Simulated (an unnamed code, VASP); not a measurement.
# SiO2 in VASP and in the unnamed code

```xyz
6
Lattice="-2.4741 2.4741 3.6561 2.4741 -2.4741 3.6561 2.4741 2.4741 -3.6561" Properties=species:S:1:pos:R:3 pbc="T T T"
Si    0.0000    0.0000    0.0000
Si    0.0000    2.4741    1.8280
O     1.2370    2.9587    2.7421
O     0.4846    1.2370    0.9140
O    -1.2370    1.9895    2.7421
O    -0.4846    3.7111    0.9140
```

Alike in both runs: functional r2SCAN; k mesh 8 × 8 × 8; occupations gaussian, width 0.02 eV; no spin polarisation.

The unnamed code relaxed the structure, and its values are those at the end. VASP's run is a single point on that final structure, the one shown.

|  | VASP | unnamed code |
| --- | --- | --- |
| version | VASP 6.6.1 | unnamed code |
| potentials or method | VASP PAW PBE potentials, release 64 (Si, O) | scalar-relativistic, plane waves, PAW |
| plane-wave cutoff (eV) | 660 | 520 |
| valence electrons in the cell | 32 | 32 |

The unnamed code gave:

```
gap on the k mesh at the Fermi level (eV) : 6.55
least direct gap on the mesh (eV)         : 6.55
pressure (GPa)                            : 0.0
rms of the force components (eV/Å)        : 0.000
```

Question: Which values does VASP return?

Answer: gap on the k mesh at the Fermi level (eV): 6.56; least direct gap on the mesh (eV): 6.56; pressure (GPa): -0.1; rms of the force components (eV/Å): 0.004.

VASP's potentials were made for PBE, not for r2SCAN. With one functional, cell and mesh, what is left measures potentials, basis and numerics.

Cost of the runs:

|  | VASP | unnamed code |
| --- | --- | --- |
| wall time | not given | 89 s |
| run on | 1 core | 1 thread |
| processor | virtual AMD Turin | virtual AMD Turin (Zen 5) |
| launch command | `mpirun -np 1 vasp_std > vasp.out` | `dft run input.yaml --threads 1 --pin off --max-ram 2560MiB --backend cpu --events-out ev --progress --plain --runs-dir out` |

Each time is that of a single run on a shared host, so it is rough. The unnamed code's time covers its whole relaxation, of 7 steps. The unnamed code was a development build. These times show the scale of the cost.
